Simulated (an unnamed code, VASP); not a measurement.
## One calculation of Be3I2, two programs

File INCAR:

```
SYSTEM = Be3I2
  PREC = Accurate
  ENCUT = 520
  EDIFF = 1E-6
  ISMEAR = 0
  SIGMA = 0.1
  LREAL = .FALSE.
  LASPH = .TRUE.
  NELM = 80
  ALGO = Normal
  ISIF = 2
  LWAVE = .FALSE.
  LCHARG = .FALSE.
  GGA = PE
  NBANDS = 18
```

File KPOINTS:

```
regular mesh
0
G
  4 4 4
  0 0 0
```

POSCAR

```
Be3I2
1.0
    4.1641325600      0.0000000000      0.0000000000
    0.0000000000      4.1641325600      0.0000000000
    0.0000000000      0.0000000000      5.8889727500
Be I
3 2
Direct
    0.0000000000      0.0000000000      0.0000000000
    0.5000000000      0.5000000000      0.5000000000
    0.0000000000      0.0000000000      0.5000000000
    0.5000000000      0.0000000000      0.7500000000
    0.0000000000      0.5000000000      0.2500000000
```

Input for the unnamed code:

```yaml
crystal:
  lattice:
    - [4.16413256, 0.0, 0.0]
    - [0.0, 4.16413256, 0.0]
    - [0.0, 0.0, 5.88897275]
  atoms:
    - { symbol: Be, position: [0.0, 0.0, 0.0] }
    - { symbol: Be, position: [0.5, 0.5, 0.5] }
    - { symbol: Be, position: [0.0, 0.0, 0.5] }
    - { symbol: I, position: [0.5, 0.0, 0.75] }
    - { symbol: I, position: [0.0, 0.5, 0.25] }
basis:
  ecutwfc: 420
kpoints:
  mp_grid: { grid: [4, 4, 4] }
hamiltonian:
  xc: pbe
scf:
  occupations: { method: gaussian, width: 0.1 }
  lower_state_search: "off"
output:
  forces: true
  stress: true
  eigenvalues: true
```

Change from the starting cell: ordered vacancies on the cation sites of antifluorite (P-4m2, No. 115).

Alike in both runs: task single point; functional PBE; k mesh 4 × 4 × 4; occupations gaussian, width 0.1 eV; no spin polarisation.

```csv
,VASP,unnamed code
version,VASP 6.6.1,unnamed code
potentials or method,"VASP PAW PBE potentials, release 64 (Be, I)","scalar-relativistic, plane waves, PAW"
plane-wave cutoff (eV),520,420
valence electrons in the cell,20,40
```

|  | VASP | unnamed code | unnamed code less VASP |
| --- | --- | --- | --- |
| gap on the k mesh at the Fermi level (eV) | none | none | - |
| pressure (GPa) | 5.6 | 5.7 | +0.05 |
| traceless stress, the component that is largest in VASP (GPa) | 1.05 | 1.06 | +0.017 |
| rms of the force components (eV/Å) | 0.187 | 0.188 | +0.0005 |

Atom by atom the forces differ by 0.000 eV/Å (rms over components). A gap of «none» marks a metal or a gap that the smearing closes. With one functional, cell and mesh, what is left measures potentials, basis and numerics. VASP's potentials hold 20 valence electrons a cell and the unnamed code's 40, so a difference there can come from the potentials and not from the codes.

The k mesh is coarse, so the values compare programs but aren't converged. Neither program's run includes spin-orbit coupling.

Run times:

|  | unnamed code | VASP |
| --- | --- | --- |
| wall time | 4.7 s | not given |
| run on | 1 thread | 1 core |
| processor | Arm Neoverse V1 | Intel Xeon Platinum 8259CL (Skylake/Cascade Lake) |
| launch command | `dft run input.yaml --threads 1 --pin off --max-ram 2048MiB --backend cpu --events-out ev --progress --plain --runs-dir out` | `mpirun -np 1 vasp_std > vasp.out` |

Each time is that of a single run on a host shared with other jobs, which can slow it. A run may also have computed things that aren't shown. The unnamed code was a development build. These times show the scale of the cost.
